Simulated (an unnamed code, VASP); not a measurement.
This is a calculation of TaTe for the unnamed code.

input.yaml

```yaml
crystal:
  lattice:
    - [3.61694559, 0.0, 0.0]
    - [0.0, 3.61694559, 0.0]
    - [0.0, 0.0, 3.61694559]
  atoms:
    - { symbol: Ta, position: [0.0, 0.0, 0.0] }
    - { symbol: Te, position: [0.5, 0.5, 0.5] }
hamiltonian:
  xc: rpbe
  pseudopotentials: { kind: paw }
kpoints:
  mp_grid: { grid: [7, 7, 7] }
scf:
  occupations: { method: fermi_dirac, width: 0.05 }
output:
  forces: true
  stress: true
  eigenvalues: true
relax:
  f_tol: 0.01
  max_steps: 40
  cell: { stress_tol: 0.05 }
```

Potentials or basis: unnamed-code PAW.

Launch:

```console
$ dft run input.yaml --threads 2 --pin off --max-ram 5632MiB --backend cpu --events-out ev --progress --plain --runs-dir out
```

**Question.** Set up the same calculation for VASP 6.6.1. Potentials there: VASP PAW PBE potentials, release 64 (Ta_pv, Te).

**Answer.** As run (the cutoff follows the program's own potentials):

INCAR

```
SYSTEM = TaTe
  PREC = Accurate
  ENCUT = 500
  EDIFF = 1E-7
  ISMEAR = -1
  SIGMA = 0.05
  LREAL = .FALSE.
  LASPH = .TRUE.
  NELM = 120
  ALGO = Normal
  ISIF = 3
  LWAVE = .FALSE.
  LCHARG = .FALSE.
  GGA = RP
  IBRION = 2
  NSW = 60
  EDIFFG = -0.01
  GGA_COMPAT = .FALSE.
  NELMIN = 4
```

KPOINTS

```
regular mesh
0
G
  7 7 7
  0 0 0
```

File POSCAR:

```
TaTe
1.0
    3.6169455900      0.0000000000      0.0000000000
    0.0000000000      3.6169455900      0.0000000000
    0.0000000000      0.0000000000      3.6169455900
Ta Te
1 1
Direct
    0.0000000000      0.0000000000      0.0000000000
    0.5000000000      0.5000000000      0.5000000000
```

Potentials or basis: VASP PAW PBE potentials, release 64 (Ta_pv, Te).

Launch:

```console
$ cat potpaw_PBE.64/Ta_pv/POTCAR potpaw_PBE.64/Te/POTCAR > POTCAR
$ mpirun -np 1 vasp_std > vasp.out
```

Both were run:

|  | VASP | unnamed code | unnamed code less VASP |
| --- | --- | --- | --- |
| gap on the k mesh at the Fermi level, each at its own relaxed structure (eV) | none | none | - |
| relaxed volume (Å³/atom) | 20.30 | 20.32 | +0.013 |
| relaxed length of the cell vector where the two differ most in proportion (Å) | 3.437 | 3.438 | +0.0008 |

VASP's potentials were made for PBE, not for RPBE. A gap of «none» marks a metal or a gap that the smearing closes. VASP's potentials hold 17 valence electrons a cell and the unnamed code's 29, so a difference there can come from the potentials and not from the codes.

Neither program's run includes spin-orbit coupling. Noted on the unnamed code's run: the plane-wave basis is chosen anew once the cell has moved, so the energies of steps on either side of that aren't comparable.

Cost of the runs:

|  | unnamed code | VASP |
| --- | --- | --- |
| wall time | 3.9 s | not given |
| run on | 2 threads | 1 core |
| processor | Intel Xeon at 2.7 GHz | Intel Xeon 8481C |
| launch command | `dft run input.yaml --threads 2 --pin off --max-ram 5632MiB --backend cpu --events-out ev --progress --plain --runs-dir out` | `mpirun -np 1 vasp_std > vasp.out` |

Each run was timed once on a host shared with other jobs, which can slow it. The unnamed code's time covers its whole relaxation, of 5 steps. The unnamed code was a development build. These times show the scale of the cost.
